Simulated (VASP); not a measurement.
# Pd (Fm-3m) in VASP: notebook

Runs on Pd. Level: PBE. Tasks: single point.

Everything below comes from runs of VASP 6.6.1. Logs are shortened: lines on timing, memory, paths and dates and some standing lists are left out, and cuts for length are marked.

### Step 1. The cell of the first run

The structure is cubic, space group Fm-3m (No. 225). Conventional cell: a = 3.942 Å, b = 3.942 Å, c = 3.942 Å, α = 90.00°, β = 90.00°, γ = 90.00°. Pd (site symmetry m-3m) has 12 Pd at 2.79 Å within 3.7 Å.

### Step 2. Single point, PBE

Input file INCAR:

```
PREC = Accurate
ENCUT = 500
EDIFF = 1E-6
ISMEAR = 0
SIGMA = 0.1
LREAL = F
LASPH = T
NELM = 120
ALGO = Normal
ISIF = 2
LWAVE = F
LCHARG = F
GGA = PE
NBANDS = 11
GGA_COMPAT = F
```

Input file KPOINTS:

```
regular mesh
0
Gamma
  18 18 18
```

Input file POSCAR:

```
Pd
1.0
    0.0000000000      1.9708742718      1.9708742718
    1.9708742718      0.0000000000      1.9708742718
    1.9708742718      1.9708742718      0.0000000000
Pd
1
Direct
    0.0000000000      0.0000000000      0.0000000000
```

Potentials or basis: VASP PAW PBE potentials, release 64 (Pd).

Launch:

```sh
cat potpaw_PBE.64/Pd/POTCAR > POTCAR
mpirun -np 1 vasp_std > vasp.out
```

OUTCAR:

```text
PREC = Accurate
   ENCUT = 500
   EDIFF = 1E-6
   ISMEAR = 0
   LREAL = F
   LASPH = T
   NELM = 120
   ISIF = 2
   GGA = PE

 ion  position               nearest neighbor table
   1  0.000  0.000  0.000-

  LATTYP: Found a face centered cubic cell.
 ALAT       =     3.9417485436

  Lattice vectors:

 A1 = (   0.0000000000,   1.9708742718,   1.9708742718)
 A2 = (   1.9708742718,   0.0000000000,   1.9708742718)
 A3 = (   1.9708742718,   1.9708742718,   0.0000000000)

Analysis of symmetry for initial positions (statically):
=====================================================================
 Subroutine PRICEL returns:
 Original cell was already a primitive cell.

 Routine SETGRP: Setting up the symmetry group for a
 face centered cubic supercell.

 Subroutine GETGRP returns: Found 48 space group operations
 (whereof 48 operations were pure point group operations)
 out of a pool of 48 trial point group operations.

The static configuration has the point symmetry O_h .

Analysis of symmetry for dynamics (positions and initial velocities):
=====================================================================
 Subroutine PRICEL returns:
 Original cell was already a primitive cell.

 Routine SETGRP: Setting up the symmetry group for a
 face centered cubic supercell.

 Subroutine GETGRP returns: Found 48 space group operations
 (whereof 48 operations were pure point group operations)
 out of a pool of 48 trial point group operations.

The dynamic configuration has the point symmetry O_h .

 Subroutine INISYM returns: Found 48 space group operations
 (whereof 48 operations are pure point group operations),
 and found     1 'primitive' translations

----------------------------------------------------------------------------------------

                                     Primitive cell

  volume of cell :      15.3111

  direct lattice vectors                    reciprocal lattice vectors
     0.000000000  1.970874272  1.970874272    -0.253694519  0.253694519  0.253694519
     1.970874272  0.000000000  1.970874272     0.253694519 -0.253694519  0.253694519
     1.970874272  1.970874272  0.000000000     0.253694519  0.253694519 -0.253694519

  length of vectors
     2.787237125  2.787237125  2.787237125     0.439411796  0.439411796  0.439411796

  position of ions in fractional coordinates (direct lattice)
     0.000000000  0.000000000  0.000000000

  ion indices of the primitive-cell ions
   primitive index   ion index
                 1           1

[... 77 lines left out ...]
   ISIF   =      2    stress and relaxation
   ISYM   =      2    0-nonsym 1-usesym 2-fastsym
   POTIM  = 0.5000    time-step for ionic-motion
   TEBEG  =    0.0;   TEEND  =   0.0 temperature during run
   PSTRESS=    0.0 pullay stress
   NELECT =      10.0000    total number of electrons
   NUPDOWN=      -1.0000    fix difference up-down
   EMIN   =  10.00;   EMAX   =-10.00  energy-range for DOS
   EFERMI =   0.00;   METHOD = LEGACY
   ISMEAR =     0;   SIGMA  =   0.10  broadening in eV -4-tet -1-fermi 0-gaus
   EFERMI_NEDOS =   21; number of points for ismear=-14 and -15
   IALGO  =     38    algorithm
   IMIX   =      4    mixing-type and parameters
     AMIX     =   0.40;   BMIX     =  1.00
     AMIX_MAG =   1.60;   BMIX_MAG =  1.00
  volume/ion in A,a.u.               =      15.31       103.32
  Fermi-wavevector in a.u.,A,eV,Ry     =   1.420384  2.684137 27.449645  2.017492
  Thomas-Fermi vector in A             =   2.541305
   LORBIT       =      0    0 simple, 1 ext, 2 COOP (PROOUT), +10 PAW based schemes
   GGA     = PE    functional components
   LHFCALC =     F    Hartree Fock is set to
   AEXX    =    0.0000 exact exchange contribution
   IVDW    =     0    specifies the selected vdW correction
   LEPSILON=     F    determine dielectric tensor
   LRPA    =     F    only Hartree local field effects (RPA)
 non-spin polarized calculation
 Gauss-broadening in eV      SIGMA  =   0.10
  energy-cutoff  :      500.00
  volume of cell :       15.31
 maximum number of plane-waves:       397
   NGX = 11   NGY = 11   NGZ = 11

 number of electron      10.0000000 magnetization

 number of electron       9.9999995 magnetization

 Free energy of the ion-electron system (eV)
  ---------------------------------------------------
  ext. energy  EPLUGINS =         0.00000000
  ---------------------------------------------------
  free energy    TOTEN  =        -5.22591987 eV

  energy without entropy =       -5.21369483  energy(sigma->0) =       -5.21980735

 E-fermi :   9.1596     XC(G=0): -12.9531

 val. band max:        9.1582133824   @ k =  -0.4444   0.3889   0.1111
 cond. band min:       9.1655860262   @ k =  -0.3889   0.3889   0.0556
 fundamental gap:      0.0073726437
 Fermi energy:         9.1595772000

 k-point     1 :       0.0000    0.0000    0.0000
  band No.  band energies     occupation
      1       2.3113      2.00000
      2       6.4905      2.00000
      3       6.4905      2.00000
      4       6.4905      2.00000
      5       8.0055      2.00000
      6       8.0055      2.00000
      7      26.3331      0.00000
      8      30.8985      0.00000
      9      30.8985      0.00000
     10      30.8985      0.00000
     11      35.4851      0.00000
[... 309 lines left out ...]
 k-point    24 :      -0.2222    0.0556    0.0000
  band No.  band energies     occupation
      1       3.9830      2.00000
      2       6.2854      2.00000
      3       6.7990      2.00000
      4       6.8302      2.00000
      5       7.8973      2.00000
      6       8.3913      2.00000
      7      23.7831      0.00000
      8      27.2713      0.00000
      9      30.9263      0.00000
     10      33.3936      0.00000
     11      33.7035      0.00000

 [... further k-points ...]

------------------------ aborting loop because EDIFF is reached ----------------------------------------

  FORCE on cell =-STRESS in cart. coord.  units (eV):
  Direction    XX          YY          ZZ          XY          YZ          ZX
  --------------------------------------------------------------------------------------
  -------------------------------------------------------------------------------------
  Total       -0.0177580     -0.0177580     -0.0177580     -0.0000000      0.0000000      0.0000000
  in kB       -1.8582220     -1.8582220     -1.8582220     -0.0000000      0.0000000      0.0000000
  external PRESSURE =      -1.8582220 kB  Pullay stress =       0.0000000 kB

 VOLUME and BASIS-vectors are now :
 -----------------------------------------------------------------------------
  energy-cutoff  :      500.00
  volume of cell :       15.31
      direct lattice vectors                 reciprocal lattice vectors
     0.000000000  1.970874272  1.970874272    -0.253694519  0.253694519  0.253694519
     1.970874272  0.000000000  1.970874272     0.253694519 -0.253694519  0.253694519
     1.970874272  1.970874272  0.000000000     0.253694519  0.253694519 -0.253694519

 POSITION                                       TOTAL-FORCE (eV/Angst)
 -----------------------------------------------------------------------------------
      0.00000      0.00000      0.00000         0.000000     -0.000000     -0.000000
 -----------------------------------------------------------------------------------
    total drift:                                0.000000      0.000000      0.000000

  FREE ENERGIE OF THE ION-ELECTRON SYSTEM (eV)
  ---------------------------------------------------
  free  energy   TOTEN  =        -5.2259198723 eV

  energy  without entropy=       -5.2136948329  energy(sigma->0) =       -5.21980735
```

OSZICAR:

```text
N       E                     dE             d eps       ncg     rms          rms(c)
DAV:   1     0.406160787639E+02    0.40616E+02   -0.50673E+03  4306   0.824E+02
DAV:   2    -0.493366030813E+01   -0.45550E+02   -0.44093E+02  4890   0.177E+02
DAV:   3    -0.549297461724E+01   -0.55931E+00   -0.55580E+00  5115   0.207E+01
DAV:   4    -0.549574140383E+01   -0.27668E-02   -0.27662E-02  5160   0.154E+00
DAV:   5    -0.549577461177E+01   -0.33208E-04   -0.33208E-04  5659   0.148E-01    0.696E+00
DAV:   6    -0.523744008087E+01    0.25833E+00   -0.11249E+00  5238   0.851E+00    0.339E+00
DAV:   7    -0.522911565688E+01    0.83244E-02   -0.10105E-02  5473   0.747E-01    0.183E+00
DAV:   8    -0.522591869427E+01    0.31970E-02   -0.96672E-04  5282   0.227E-01    0.625E-02
DAV:   9    -0.522591607128E+01    0.26230E-05   -0.24143E-05  5532   0.425E-02    0.189E-02
DAV:  10    -0.522592024584E+01   -0.41746E-05   -0.28252E-06  5230   0.156E-02    0.417E-03
DAV:  11    -0.522591987229E+01    0.37354E-06   -0.29271E-08  3441   0.172E-03
   1 F= -.52259199E+01 E0= -.52198074E+01  d E =-.122250E-01
```

stdout:

```text
POSCAR found type information on POSCAR Pd
 POSCAR found :  1 types and       1 ions
 scaLAPACK will be used
 LDA part: xc-table for (Slater+PW92), standard interpolation
 POSCAR, INCAR and KPOINTS ok, starting setup
 FFT: planning ... GRIDC
 FFT: planning ... GRID_SOFT
 FFT: planning ... GRID
 WAVECAR not read
 entering main loop
```

Wall time 15 s (1 thread of Intel Xeon (Emerald Rapids), shared host); peak memory 0.15 GiB.

What came out:

```yaml
Free_energy: -5.2259 eV
Pressure: -0.2 GPa
Band_gap_on_the_k_mesh: zero (bands 5 and 6 overlap by 1.49 eV)
```

### Step 3. Single point, PBE

This run uses another cell than the first one, of 15.38 Å³/atom.

Input file INCAR:

```
ALGO = Normal
EDIFF = 1E-6
ENCUT = 500
GGA = PE
GGA_COMPAT = False
ISIF = 2
ISMEAR = 0
LASPH = True
LCHARG = True
LELF = True
LREAL = False
LVHAR = True
LWAVE = False
NBANDS = 11
NELM = 120
PREC = Accurate
SIGMA = 0.1
```

Input file KPOINTS:

```
k-points
0
Gamma
  8 8 8
```

Input file POSCAR:

```
Pd
1.0
    0.0000000000      1.9738713416      1.9738713416
    1.9738713416      0.0000000000      1.9738713416
    1.9738713416      1.9738713416      0.0000000000
Pd
1
Direct
    0.0000000000      0.0000000000      0.0000000000
```

Potentials or basis: VASP PAW PBE potentials, release 64 (Pd).

Launch:

```sh
cat potpaw_PBE.64/Pd/POTCAR > POTCAR
mpirun -np 1 vasp_std > vasp.out
```

It took 6.4 s on 1 thread of Intel Xeon (Emerald Rapids), shared host; peak memory 0.12 GiB.

The run converged. Its results:

```yaml
Free_energy: -5.2041 eV
Pressure: -0.1 GPa
Band_gap_on_the_k_mesh: zero (bands 5 and 6 overlap by 1.49 eV)
```

Levels at points of the mesh, in eV from the Fermi level:
```tsv
k point	band 3	band 4	band 5	band 6	band 7	band 8
(0.00, 0.00, 0.00)	-2.72	-2.72	-1.22	-1.22	17.07	21.60
(0.50, 0.00, 0.00)	-2.76	-0.09	-0.09	1.01	6.92	16.41
(0.50, 0.50, 0.00)	-0.12	0.21	0.21	3.26	10.26	12.89
```

The gap in the log of VASP goes by the Fermi energy; the results here count the filled bands.